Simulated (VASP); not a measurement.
# TaN in VASP: notebook, part 2 of 2

VASP 6.6.1. Earlier steps stand in the parts before.

## 3. Electric field gradients, LDA (zz strain of +2 %)

File INCAR:

```
SYSTEM = TaN
PREC = Accurate
ENCUT = 520
EDIFF = 1E-8
ISMEAR = -1
SIGMA = 0.02
LREAL = .FALSE.
LASPH = .TRUE.
NELM = 120
ALGO = Normal
ISIF = 2
LWAVE = .FALSE.
LCHARG = .FALSE.
LEFG = .TRUE.
NBANDS = 15
GGA_COMPAT = .FALSE.
```

File KPOINTS:

```
regular mesh
0
G
  12 12 10
  0 0 0
```

File POSCAR:

```
TaN
1.0
    2.9379988584      0.0000000000      0.0000000000
   -1.4689994292      2.5443816477      0.0000000000
    0.0000000000      0.0000000000      2.9406600000
Ta N
1 1
Direct
    0.3333333333      0.6666666667      0.5000000000
    0.0000000000      0.0000000000      0.0000000000
```

Potentials or basis: VASP PAW LDA potentials, release 64 (Ta_pv, N).

Run with:

```console
$ cat potpaw_LDA.64/Ta_pv/POTCAR potpaw_LDA.64/N/POTCAR > POTCAR
$ mpirun -np 1 vasp_std > vasp.out
```

OUTCAR:

```text
SYSTEM = TaN
   PREC = Accurate
   ENCUT = 520
   EDIFF = 1E-8
   ISMEAR = -1
   LREAL = .FALSE.
   LASPH = .TRUE.
   NELM = 120
   ISIF = 2

 ion  position               nearest neighbor table
   1  0.333  0.667  0.500-   2 2.24   2 2.24   2 2.24   2 2.24   2 2.24   2 2.24
   2  0.000  0.000  0.000-   1 2.24   1 2.24   1 2.24   1 2.24   1 2.24   1 2.24

  LATTYP: Found a hexagonal cell.
 ALAT       =     2.9379988584
 C/A-ratio  =     1.0009057667

  Lattice vectors:

 A1 = (   2.9379988584,   0.0000000000,   0.0000000000)
 A2 = (  -1.4689994292,   2.5443816477,   0.0000000000)
 A3 = (   0.0000000000,   0.0000000000,   2.9406600000)

Analysis of symmetry for initial positions (statically):
=====================================================================
 Subroutine PRICEL returns:
 Original cell was already a primitive cell.

 Routine SETGRP: Setting up the symmetry group for a
 hexagonal supercell.

 Subroutine GETGRP returns: Found 12 space group operations
 (whereof 12 operations were pure point group operations)
 out of a pool of 24 trial point group operations.

The static configuration has the point symmetry D_3h.

Analysis of symmetry for dynamics (positions and initial velocities):
=====================================================================
 Subroutine PRICEL returns:
 Original cell was already a primitive cell.

 Routine SETGRP: Setting up the symmetry group for a
 hexagonal supercell.

 Subroutine GETGRP returns: Found 12 space group operations
 (whereof 12 operations were pure point group operations)
 out of a pool of 24 trial point group operations.

The dynamic configuration has the point symmetry D_3h.

 Subroutine INISYM returns: Found 12 space group operations
 (whereof 12 operations are pure point group operations),
 and found     1 'primitive' translations

----------------------------------------------------------------------------------------

                                     Primitive cell

  volume of cell :      21.9826

  direct lattice vectors                    reciprocal lattice vectors
     2.937998858  0.000000000  0.000000000     0.340367729  0.196511400  0.000000000
    -1.468999429  2.544381648  0.000000000     0.000000000  0.393022800  0.000000000
     0.000000000  0.000000000  2.940660000     0.000000000  0.000000000  0.340059714

  length of vectors
     2.937998858  2.937998858  2.940660000     0.393022800  0.393022800  0.340059714

  position of ions in fractional coordinates (direct lattice)
     0.333333333  0.666666667  0.500000000
     0.000000000  0.000000000  0.000000000

  ion indices of the primitive-cell ions
   primitive index   ion index
                 1           1
                 2           2

----------------------------------------------------------------------------------------

 KPOINTS: regular mesh

Automatic generation of k-mesh.
 Grid dimensions read from file:
 generate k-points for:   12   12   10

 Generating k-lattice:

  Cartesian coordinates                     Fractional coordinates (reciprocal lattice)
     0.028363977  0.016375950  0.000000000     0.083333333  0.000000000  0.000000000
     0.000000000  0.032751900  0.000000000     0.000000000  0.083333333  0.000000000
     0.000000000  0.000000000  0.034005971     0.000000000  0.000000000  0.100000000
[... 81 lines left out ...]
   LORBIT       =      0    0 simple, 1 ext, 2 COOP (PROOUT), +10 PAW based schemes
   GGA     = CA    functional components
   LHFCALC =     F    Hartree Fock is set to
   AEXX    =    0.0000 exact exchange contribution
   IVDW    =     0    specifies the selected vdW correction
   LEPSILON=     F    determine dielectric tensor
   LRPA    =     F    only Hartree local field effects (RPA)
 non-spin polarized calculation
  energy-cutoff  :      520.00
  volume of cell :       21.98
 maximum number of plane-waves:       617
 NGX is ok and might be reduce to    24

 number of electron      16.0000004 magnetization

 Free energy of the ion-electron system (eV)
  ---------------------------------------------------
  ext. energy  EPLUGINS =         0.00000000
  ---------------------------------------------------
  free energy    TOTEN  =       -24.65131849 eV

  energy without entropy =      -24.65122729  energy(sigma->0) =      -24.65127289

 E-fermi :   7.9675     XC(G=0): -13.4799

 val. band max:        7.8607844022   @ k =   0.0000   0.0000   0.4000
 cond. band min:       8.0016491548   @ k =   0.0833  -0.0000   0.5000
 fundamental gap:      0.1408647526
 Fermi energy:         7.9674623438

 k-point     1 :       0.0000    0.0000    0.0000
  band No.  band energies     occupation
      1     -26.8495      2.00000
      2     -26.5207      2.00000
      3     -26.5207      2.00000
      4      -9.4693      2.00000
      5       3.5914      2.00000
      6       3.5914      2.00000
      7       3.7263      2.00000
      8       4.9275      2.00000
      9      10.2697      0.00000
     10      11.2728      0.00000
     11      11.2728      0.00000
     12      11.6727      0.00000
     13      11.6727      0.00000
     14      20.1884      0.00000
[... 401 lines left out ...]
      2     -26.8109      2.00000
      3     -26.6898      2.00000
      4      -7.7260      2.00000
      5       0.5440      2.00000
      6       2.8660      2.00000
      7       4.4495      2.00000
      8       5.2367      2.00000
      9      10.4574      0.00000
     10      10.7389      0.00000
     11      12.2658      0.00000
     12      12.7224      0.00000
     13      14.8279      0.00000
     14      20.1972      0.00000
     15      20.9321      0.00000

 [... further k-points ...]

------------------------ aborting loop because EDIFF is reached ----------------------------------------

  FORCE on cell =-STRESS in cart. coord.  units (eV):
  Direction    XX          YY          ZZ          XY          YZ          ZX
  --------------------------------------------------------------------------------------
  -------------------------------------------------------------------------------------
  Total       -1.6360531     -1.6360531     -3.5759406      0.0000000      0.0000000      0.0000000
  in kB     -119.2420088   -119.2420088   -260.6286664      0.0000000      0.0000000      0.0000000
  external PRESSURE =    -166.3708947 kB  Pullay stress =       0.0000000 kB

 VOLUME and BASIS-vectors are now :
 -----------------------------------------------------------------------------
  energy-cutoff  :      520.00
  volume of cell :       21.98
      direct lattice vectors                 reciprocal lattice vectors
     2.937998858  0.000000000  0.000000000     0.340367729  0.196511400  0.000000000
    -1.468999429  2.544381648  0.000000000     0.000000000  0.393022800  0.000000000
     0.000000000  0.000000000  2.940660000     0.000000000  0.000000000  0.340059714

 POSITION                                       TOTAL-FORCE (eV/Angst)
 -----------------------------------------------------------------------------------
     -0.00000      1.69625      1.47033         0.000000     -0.000000      0.000000
      0.00000      0.00000      0.00000        -0.000000      0.000000      0.000000
 -----------------------------------------------------------------------------------
    total drift:                                0.000000     -0.000000     -0.000000

  FREE ENERGIE OF THE ION-ELECTRON SYSTEM (eV)
  ---------------------------------------------------
  free  energy   TOTEN  =       -24.6513184894 eV

  energy  without entropy=      -24.6512272905  energy(sigma->0) =      -24.65127289

 Electric field gradients (V/A^2)
---------------------------------------------------------------------
 ion       V_xx      V_yy      V_zz      V_xy      V_xz      V_yz
---------------------------------------------------------------------
   1     -17.198   -17.198    34.397     0.000     0.000    -0.000
   2      -1.850    -1.850     3.700    -0.001    -0.000    -0.000
---------------------------------------------------------------------

 Electric field gradients after diagonalization (V/A^2)
 (convention: |V_zz| > |V_xx| > |V_yy|)
----------------------------------------------------------------------
 ion       V_xx      V_yy      V_zz     asymmetry (V_yy - V_xx)/ V_zz
----------------------------------------------------------------------
   1     -17.199   -17.198    34.397       0.000
   2      -1.851    -1.849     3.700       0.000
----------------------------------------------------------------------

           NMR quadrupolar parameters

 Cq : quadrupolar parameter    Cq=e*Q*V_zz/h
 eta: asymmetry parameters     (V_yy - V_xx)/ V_zz
 Q  : nuclear electric quadrupole moment in mb (millibarn)
----------------------------------------------------------------------
 ion       Cq(MHz)       eta       Q (mb)
----------------------------------------------------------------------
   1       0.083       0.000       1.000
   2       0.009       0.000       1.000
----------------------------------------------------------------------
```

OSZICAR:

```text
N       E                     dE             d eps       ncg     rms          rms(c)
DAV:   1     0.880367800298E+02    0.88037E+02   -0.87194E+03  3420   0.112E+03
DAV:   2    -0.245455050409E+02   -0.11258E+03   -0.10605E+03  4113   0.299E+02
DAV:   3    -0.272234752612E+02   -0.26780E+01   -0.26654E+01  4036   0.422E+01
DAV:   4    -0.272329316837E+02   -0.94564E-02   -0.94537E-02  4316   0.282E+00
DAV:   5    -0.272329903785E+02   -0.58695E-04   -0.58692E-04  4106   0.206E-01    0.224E+01
DAV:   6    -0.248071733073E+02    0.24258E+01   -0.43283E+00  4155   0.234E+01    0.943E+00
DAV:   7    -0.246951917229E+02    0.11198E+00   -0.60862E-01  3686   0.573E+00    0.650E+00
DAV:   8    -0.246579989484E+02    0.37193E-01   -0.17388E-01  3938   0.347E+00    0.126E+00
DAV:   9    -0.246515594527E+02    0.64395E-02   -0.14414E-02  3693   0.959E-01    0.189E-01
DAV:  10    -0.246513941980E+02    0.16525E-03   -0.75659E-04  4050   0.319E-01    0.114E-01
DAV:  11    -0.246513177625E+02    0.76436E-04   -0.10821E-04  3756   0.957E-02    0.147E-02
DAV:  12    -0.246513185600E+02   -0.79751E-06   -0.87671E-06  3742   0.242E-02    0.353E-03
DAV:  13    -0.246513185063E+02    0.53698E-07   -0.76093E-08  4197   0.249E-03    0.188E-03
DAV:  14    -0.246513184907E+02    0.15628E-07   -0.20602E-08  3839   0.169E-03    0.397E-04
DAV:  15    -0.246513184894E+02    0.12751E-08   -0.12526E-09  1738   0.349E-04
   1 F= -.24651318E+02 E0= -.24651273E+02  d E =-.911990E-04
```

stdout:

```text
POSCAR found type information on POSCAR TaN
 POSCAR found :  2 types and       2 ions
 scaLAPACK will be used
 LDA part: xc-table for (Slater(with rela. corr.)+CA(PZ))
 , standard interpolation
 POSCAR, INCAR and KPOINTS ok, starting setup
 FFT: planning ... GRIDC
 FFT: planning ... GRID_SOFT
 FFT: planning ... GRID
 WAVECAR not read
 entering main loop
ion   1

ion   2
```

Wall time 27 s (1 thread of Intel Xeon 8481C, shared host); peak memory 0.16 GiB.

What came out:

```yaml
Free_energy: -24.6513 eV
Pressure: -16.6 GPa
Band_gap_on_the_k_mesh: zero (bands 8 and 9 overlap by 0.40 eV)
Largest_electric_field_gradient_by_atom: Ta +34.4; N +3.7 V/Å²
```

Stress tensor (GPa, compression positive):
```
-11.92   0.00   0.00
  0.00 -11.92   0.00
  0.00   0.00 -26.06
```

Levels at points of the mesh, in eV from the Fermi level:
```csv
k point,band 6,band 7,band 8,band 9,band 10,band 11
"(0.00, 0.00, 0.00)",-4.38,-4.24,-3.04,2.30,3.31,3.31
"(0.50, 0.00, 0.00)",-5.33,-3.49,-3.06,2.70,4.01,4.88
"(0.00, 0.00, 0.50)",-3.57,-3.57,-0.21,-0.21,2.01,3.27
"(0.50, 0.00, 0.50)",-6.15,-5.51,-0.47,3.97,5.22,5.63
```

Electric field gradients, principal values (V/Å²):
```
atom    least   middle  greatest (by size)
1 Ta  -17.198  -17.199              34.397
 2 N   -1.849   -1.851               3.700
```

Caveat: the cell differs from its parent crystal (zz strain of +2 %); the stress differs along the axes, from -26 to -12 GPa; without QUAD_EFG the Cq values of the log hold for a quadrupole moment of 1 mb, not for the nuclei; spin-orbit coupling is left out, which moves the levels of the heavy elements.

## 4. Electric field gradients, LDA (zz strain of +1 %)

File INCAR:

```
SYSTEM = TaN
ALGO = Normal
EDIFF = 1E-8
ENCUT = 520
GGA = CA
GGA_COMPAT = .FALSE.
ISIF = 2
ISMEAR = -1
LASPH = .TRUE.
LCHARG = .FALSE.
LEFG = .TRUE.
LREAL = .FALSE.
LWAVE = .FALSE.
NBANDS = 15
NELM = 120
PREC = Accurate
SIGMA = 0.02
```

File KPOINTS:

```
k-points
0
G
  12 12 10
  0 0 0
```

POSCAR, as its differences from that of step 3:

```diff
@@ -4,3 +4,3 @@
    -1.4689994292      2.5443816477      0.0000000000
-    0.0000000000      0.0000000000      2.9406600000
+    0.0000000000      0.0000000000      2.9118300000
 Ta N
```

Potentials or basis: VASP PAW LDA potentials, release 64 (Ta_pv, N).

Run with:

```console
$ cat potpaw_LDA.64/Ta_pv/POTCAR potpaw_LDA.64/N/POTCAR > POTCAR
$ mpirun -np 1 vasp_std > vasp.out
```

OUTCAR:

```text
SYSTEM = TaN
   EDIFF = 1E-8
   ENCUT = 520
   GGA = CA
   ISIF = 2
   ISMEAR = -1
   LASPH = .TRUE.
   LREAL = .FALSE.
   NELM = 120
   PREC = Accurate

 ion  position               nearest neighbor table
   1  0.333  0.667  0.500-   2 2.24   2 2.24   2 2.24   2 2.24   2 2.24   2 2.24
   2  0.000  0.000  0.000-   1 2.24   1 2.24   1 2.24   1 2.24   1 2.24   1 2.24

  LATTYP: Found a hexagonal cell.
 ALAT       =     2.9379988584
 C/A-ratio  =     0.9910929651

  Lattice vectors:

 A1 = (   2.9379988584,   0.0000000000,   0.0000000000)
 A2 = (  -1.4689994292,   2.5443816477,   0.0000000000)
 A3 = (   0.0000000000,   0.0000000000,   2.9118300000)

Analysis of symmetry for initial positions (statically):
=====================================================================
 Subroutine PRICEL returns:
 Original cell was already a primitive cell.

 Routine SETGRP: Setting up the symmetry group for a
 hexagonal supercell.
[... 621 lines left out ...]
  volume of cell :       21.77
      direct lattice vectors                 reciprocal lattice vectors
     2.937998858  0.000000000  0.000000000     0.340367729  0.196511400  0.000000000
    -1.468999429  2.544381648  0.000000000     0.000000000  0.393022800  0.000000000
     0.000000000  0.000000000  2.911830000     0.000000000  0.000000000  0.343426642

 POSITION                                       TOTAL-FORCE (eV/Angst)
 -----------------------------------------------------------------------------------
     -0.00000      1.69625      1.45592         0.000000     -0.000000      0.000000
      0.00000      0.00000      0.00000        -0.000000      0.000000      0.000000
 -----------------------------------------------------------------------------------
    total drift:                                0.000000     -0.000000     -0.000000

  FREE ENERGIE OF THE ION-ELECTRON SYSTEM (eV)
  ---------------------------------------------------
  free  energy   TOTEN  =       -24.6812700200 eV

  energy  without entropy=      -24.6811750849  energy(sigma->0) =      -24.68122255

 Electric field gradients (V/A^2)
---------------------------------------------------------------------
 ion       V_xx      V_yy      V_zz      V_xy      V_xz      V_yz
---------------------------------------------------------------------
   1     -13.227   -13.227    26.454     0.000     0.000    -0.000
   2      -0.926    -0.926     1.852    -0.001    -0.000    -0.000
---------------------------------------------------------------------

 Electric field gradients after diagonalization (V/A^2)
 (convention: |V_zz| > |V_xx| > |V_yy|)
----------------------------------------------------------------------
 ion       V_xx      V_yy      V_zz     asymmetry (V_yy - V_xx)/ V_zz
----------------------------------------------------------------------
   1     -13.228   -13.227    26.454       0.000
   2      -0.927    -0.925     1.852       0.001
----------------------------------------------------------------------

           NMR quadrupolar parameters

 Cq : quadrupolar parameter    Cq=e*Q*V_zz/h
 eta: asymmetry parameters     (V_yy - V_xx)/ V_zz
 Q  : nuclear electric quadrupole moment in mb (millibarn)
----------------------------------------------------------------------
 ion       Cq(MHz)       eta       Q (mb)
----------------------------------------------------------------------
   1       0.064       0.000       1.000
   2       0.004       0.001       1.000
----------------------------------------------------------------------
```

OSZICAR:

```text
N       E                     dE             d eps       ncg     rms          rms(c)
DAV:   1     0.875563703727E+02    0.87556E+02   -0.88366E+03  3420   0.113E+03
DAV:   2    -0.244907809452E+02   -0.11205E+03   -0.10530E+03  4169   0.297E+02
DAV:   3    -0.272409272753E+02   -0.27501E+01   -0.27382E+01  4043   0.423E+01
DAV:   4    -0.272508142339E+02   -0.98870E-02   -0.98833E-02  4330   0.284E+00
DAV:   5    -0.272508785590E+02   -0.64325E-04   -0.64319E-04  4064   0.210E-01    0.229E+01
DAV:   6    -0.248281365513E+02    0.24227E+01   -0.43047E+00  4183   0.234E+01    0.966E+00
DAV:   7    -0.247241210225E+02    0.10402E+00   -0.59471E-01  3644   0.566E+00    0.664E+00
DAV:   8    -0.246880570062E+02    0.36064E-01   -0.16579E-01  3966   0.339E+00    0.130E+00
DAV:   9    -0.246814984808E+02    0.65585E-02   -0.14386E-02  3679   0.956E-01    0.187E-01
DAV:  10    -0.246813525587E+02    0.14592E-03   -0.76557E-04  3973   0.320E-01    0.119E-01
DAV:  11    -0.246812691826E+02    0.83376E-04   -0.11912E-04  3756   0.997E-02    0.143E-02
DAV:  12    -0.246812700893E+02   -0.90669E-06   -0.93406E-06  3686   0.248E-02    0.355E-03
DAV:  13    -0.246812700372E+02    0.52159E-07   -0.71228E-08  4274   0.244E-03    0.196E-03
DAV:  14    -0.246812700210E+02    0.16194E-07   -0.20708E-08  3804   0.171E-03    0.422E-04
DAV:  15    -0.246812700200E+02    0.92837E-09   -0.13853E-09  1738   0.362E-04
   1 F= -.24681270E+02 E0= -.24681223E+02  d E =-.949351E-04
```

stdout:

```text
POSCAR found type information on POSCAR TaN
 POSCAR found :  2 types and       2 ions
 scaLAPACK will be used
 LDA part: xc-table for (Slater(with rela. corr.)+CA(PZ))
 , standard interpolation
 POSCAR, INCAR and KPOINTS ok, starting setup
 FFT: planning ... GRIDC
 FFT: planning ... GRID_SOFT
 FFT: planning ... GRID
 WAVECAR not read
 entering main loop
ion   1

ion   2
```

Run time: 23 s. Hardware: 1 thread of Intel Xeon 8481C, shared host; peak memory 0.16 GiB.

What came out:

* Free energy: -24.6813 eV
* Pressure: -13.3 GPa
* Band gap on the k mesh: zero (bands 8 and 9 overlap by 0.49 eV)
* Largest electric field gradient by atom: Ta +26.5; N +1.9 V/Å²

Levels at points of the mesh, in eV from the Fermi level:
| k point | band 6 | band 7 | band 8 | band 9 | band 10 | band 11 |
| --- | --- | --- | --- | --- | --- | --- |
| (0.00, 0.00, 0.00) | -4.50 | -4.26 | -3.00 | 2.29 | 3.40 | 3.40 |
| (0.50, 0.00, 0.00) | -5.30 | -3.53 | -3.14 | 2.78 | 3.98 | 4.99 |
| (0.00, 0.00, 0.50) | -3.70 | -3.70 | -0.21 | -0.21 | 2.18 | 3.23 |
| (0.50, 0.00, 0.50) | -6.19 | -5.64 | -0.42 | 4.04 | 5.23 | 5.79 |

Electric field gradients, principal values (V/Å²):
```tsv
atom	least	middle	greatest (by size)
1 Ta	-13.227	-13.228	26.454
2 N	-0.925	-0.927	1.852
```

Caveat: the cell differs from its parent crystal (zz strain of +1 %); the stress differs along the axes, from -19 to -11 GPa; without QUAD_EFG the Cq values of the log hold for a quadrupole moment of 1 mb, not for the nuclei; spin-orbit coupling is left out, which moves the levels of the heavy elements.

## 5. The runs side by side

```csv
potentials or basis,cell,gap on the mesh (eV),pressure (GPa)
"VASP PAW LDA potentials, release 64 (Ta_sv_GW, N)","a = 2.938, b = 2.963, c = 2.883 Å, angles 90.4, 91.1, 120.9°, 2 atoms",none,-10.4
"VASP PAW LDA potentials, release 64 (Ta_pv, N)","a = 2.938, b = 2.938, c = 2.941 Å, angles 90.0, 90.0, 120.0°, 2 atoms",none,-16.6
"VASP PAW LDA potentials, release 64 (Ta_pv, N)","a = 2.938, b = 2.938, c = 2.912 Å, angles 90.0, 90.0, 120.0°, 2 atoms",none,-13.3
```

Alike in all rows: task electric field gradients; level LDA; no spin polarisation; k mesh 12 × 12 × 10; cutoff (eV) 520; smearing fermi-dirac 0.02 eV.

Caveats: spin-orbit coupling is left out, which moves the levels of the heavy elements; the cell stands under tension (at least some runs); the stress differs along the axes, from -26 to -12 GPa (at least some runs); the stress differs along the axes, from -19 to -11 GPa (at least some runs).

Absolute energies hang on the potentials; compare differences alone.

The gap in the log of VASP goes by the Fermi energy; the results here count the filled bands.